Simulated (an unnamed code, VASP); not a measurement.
## Two plane-wave programs on TiC3

```
CELL_PARAMETERS angstrom
3.20438 0.00000 0.00000
0.00000 3.20438 0.00000
0.00000 0.00000 3.20438
ATOMIC_POSITIONS crystal
Ti 0.00000 0.00000 0.00000
C 0.50000 0.50000 0.00000
C 0.50000 0.00000 0.50000
C 0.00000 0.50000 0.50000
```

Change from the starting cell: species swapped into the NdPt3 type (Pm-3m, No. 221).

Alike in both runs: functional PBE; k mesh 5 × 5 × 5; occupations gaussian, width 0.2 eV; no spin polarisation.

The unnamed code relaxed the structure, and its values are those at the end. VASP's run is a single point on that final structure, the one shown.

|  | VASP | unnamed code |
| --- | --- | --- |
| version | VASP 6.6.1 | unnamed code |
| potentials or method | VASP PAW PBE potentials, release 64 (Ti_sv, C) | scalar-relativistic, plane waves, PAW |
| plane-wave cutoff (eV) | 600 | 420 |
| valence electrons in the cell | 24 | 24 |

```tsv
	VASP	unnamed code	unnamed code less VASP
gap on the k mesh at the Fermi level (eV)	none	none	-
pressure (GPa)	-0.2	-0.4	-0.19
```

A gap of «none» marks a metal or a gap that the smearing closes.

The k mesh is coarse, so the values compare programs but aren't converged.

Cost of the runs:

- unnamed code: 1.8 s of wall time on 1 thread of an AMD EPYC 9R45 (Zen 5), started by `dft run input.yaml --threads 1 --pin off --max-ram 2560MiB --backend cpu --events-out ev --progress --plain --runs-dir out`.

Each time is that of a single run on a host shared with other jobs, which can slow it. The unnamed code's time covers its whole relaxation, of 6 steps. The unnamed code was a development build.
